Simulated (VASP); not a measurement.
A run of VASP 6.6.1 is set up as follows.

Contents of POSCAR:

```
CaSe
1.0
    3.6347849122      0.0000000000      0.0000000000
    0.0000000000      3.6347849122      0.0000000000
    0.0000000000      0.0000000000      3.6347849122
Ca Se
1 1
Direct
    0.0000000000      0.0000000000      0.0000000000
    0.5000000000      0.5000000000      0.5000000000
```

INCAR.step1

```
SYSTEM = CaSe
PREC     = Accurate       ! precision mode
ENCUT    = 520            ! plane-wave cutoff, eV
EDIFF    = 1E-5           ! SCF threshold, eV
ISMEAR   = 1              ! smearing method
SIGMA    = 0.5            ! smearing width, eV
LREAL    = .False.        ! projectors in reciprocal space
LASPH    = .True.         ! aspherical terms in the spheres
NELM     = 100            ! most SCF steps
ALGO     = Normal         ! electronic algorithm
ISIF     = 2              ! what is computed and relaxed
LWAVE    = .True.         ! write WAVECAR
LCHARG   = .False.        ! write CHGCAR
GGA      = PE             ! functional
NBANDS   = 15             ! bands
```

INCAR.step2

```
SYSTEM = CaSe
PREC     = Accurate       ! precision mode
ENCUT    = 520            ! plane-wave cutoff, eV
EDIFF    = 1E-7           ! SCF threshold, eV
ISMEAR   = 1              ! smearing method
SIGMA    = 0.5            ! smearing width, eV
LREAL    = .False.        ! projectors in reciprocal space
LASPH    = .True.         ! aspherical terms in the spheres
NELM     = 100            ! most SCF steps
ALGO     = Normal         ! electronic algorithm
ISIF     = 2              ! what is computed and relaxed
LWAVE    = .False.        ! write WAVECAR
LCHARG   = .False.        ! write CHGCAR
GGA      = PE             ! functional
LHFCALC  = .True.         ! exact exchange
HFSCREEN = 0.2079         ! screening, 1/A
PRECFOCK = Normal       
ISTART   = 1            
NBANDS   = 15             ! bands
```

File KPOINTS:

```
Automatic mesh
0
Gamma
  4 4 4
  0 0 0
```

Potentials or basis: VASP PAW PBE potentials, release 64 (Ca_sv, Se).

The run is started by

```console
$ cat potpaw_PBE.64/Ca_sv/POTCAR potpaw_PBE.64/Se/POTCAR > POTCAR
$ cp INCAR.step1 INCAR
$ mpirun -np 1 vasp_std > vasp.out
$ cp INCAR.step2 INCAR
$ mpirun -np 1 vasp_std > vasp.out
```

Question: Predict the pressure.

Answer: 0.4 GPa.

Question: Estimate the band gap on the k mesh.

Answer: 1.54 eV.

Caveat: the k points lie up to 0.43 Å⁻¹ apart; the structure was generated, so it needn't be the stable form of CaSe; the PAW data sets were made with another functional, which shifts forces and pressure a little. A k mesh can miss the band edges.

Time and hardware: a run of the HSE06 single point behind this (2 atoms in its input) took 10 min of wall time on one MPI rank of Intel Xeon Platinum 8375C (Ice Lake). The host was shared with other jobs.
